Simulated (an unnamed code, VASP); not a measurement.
KP3: VASP beside the unnamed code

Contents of INCAR:

```
PREC = Accurate
ENCUT = 600
EDIFF = 1E-6
ISMEAR = 0
SIGMA = 0.1
LREAL = False
LASPH = True
NELM = 60
ALGO = Normal
ISIF = 3
LWAVE = False
LCHARG = False
GGA = PE
IBRION = 2
NSW = 90
EDIFFG = -0.04
```

KPOINTS

```
regular mesh
0
Gamma
  3 3 3
```

File POSCAR:

```
KP3
1.0
    3.8402018097      2.2171415485      3.6067064453
   -3.8402018097      2.2171415485      3.6067064453
    0.0000000000     -4.4342830971      3.6067064453
K P
2 6
Direct
    0.2690000000      0.2690000000      0.2690000000
    0.7310000000      0.7310000000      0.7310000000
    0.7970000000      0.2520000000      0.7970000000
    0.7970000000      0.7970000000      0.2520000000
    0.2520000000      0.7970000000      0.7970000000
    0.2030000000      0.7480000000      0.2030000000
    0.7480000000      0.2030000000      0.2030000000
    0.2030000000      0.2030000000      0.7480000000
```

Input for the unnamed code:

```yaml
crystal:
  lattice:
    - [3.8402018097, 2.2171415485, 3.6067064453]
    - [-3.8402018097, 2.2171415485, 3.6067064453]
    - [0.0, -4.4342830971, 3.6067064453]
  atoms:
    - { symbol: K, position: [0.269, 0.269, 0.269] }
    - { symbol: K, position: [0.731, 0.731, 0.731] }
    - { symbol: P, position: [0.797, 0.252, 0.797] }
    - { symbol: P, position: [0.797, 0.797, 0.252] }
    - { symbol: P, position: [0.252, 0.797, 0.797] }
    - { symbol: P, position: [0.203, 0.748, 0.203] }
    - { symbol: P, position: [0.748, 0.203, 0.203] }
    - { symbol: P, position: [0.203, 0.203, 0.748] }
basis:
  ecutwfc: 420
kpoints:
  mp_grid: { grid: [3, 3, 3] }
hamiltonian:
  xc: pbe
scf:
  occupations: { method: gaussian, width: 0.1 }
  lower_state_search: "off"
output:
  forces: true
  stress: true
  eigenvalues: true
relax:
  adjacent_minimum: "off"
  f_tol: 0.04
  max_steps: 70
  cell: { stress_tol: 0.4 }
```

Alike in both runs: task relaxation of cell and atoms; functional PBE; k mesh 3 × 3 × 3; occupations gaussian, width 0.1 eV; no spin polarisation.

|  | VASP | unnamed code |
| --- | --- | --- |
| version | VASP 6.6.1 | unnamed code |
| potentials or method | VASP PAW PBE potentials, release 64 (K_sv, P), cutoff 600 eV | scalar-relativistic, plane waves, PAW |
| valence electrons in the cell | 48 | 48 |

VASP gave:

- gap on the k mesh at the Fermi level, each at its own relaxed structure (eV): 1.03
- relaxed volume (Å³/atom): 34.07
- relaxed cell length with the largest relative difference (Å): 6.680

Estimate the unnamed code's values.

gap on the k mesh at the Fermi level, each at its own relaxed structure (eV): 1.02; relaxed volume (Å³/atom): 34.41; relaxed cell length with the largest relative difference (Å): 6.680.

Noted on VASP's run: the volume moved by over 15 %.

Run times:

|  | VASP | unnamed code |
| --- | --- | --- |
| wall time | not given | 47 s |
| run on | 1 core | 1 thread |
| processor | Intel Xeon 6975P-C (Granite Rapids) | Arm Neoverse V1 |
| launch command | `mpirun -np 1 vasp_std > vasp.out` | `dft run input.yaml --threads 1 --pin off --max-ram 2560MiB --backend cpu --events-out ev --progress --plain --runs-dir out` |

Each time is that of a single run on a shared host, so it is rough. The unnamed code's time covers its whole relaxation, of 13 steps. The unnamed code was a development build. These times show the scale of the cost.
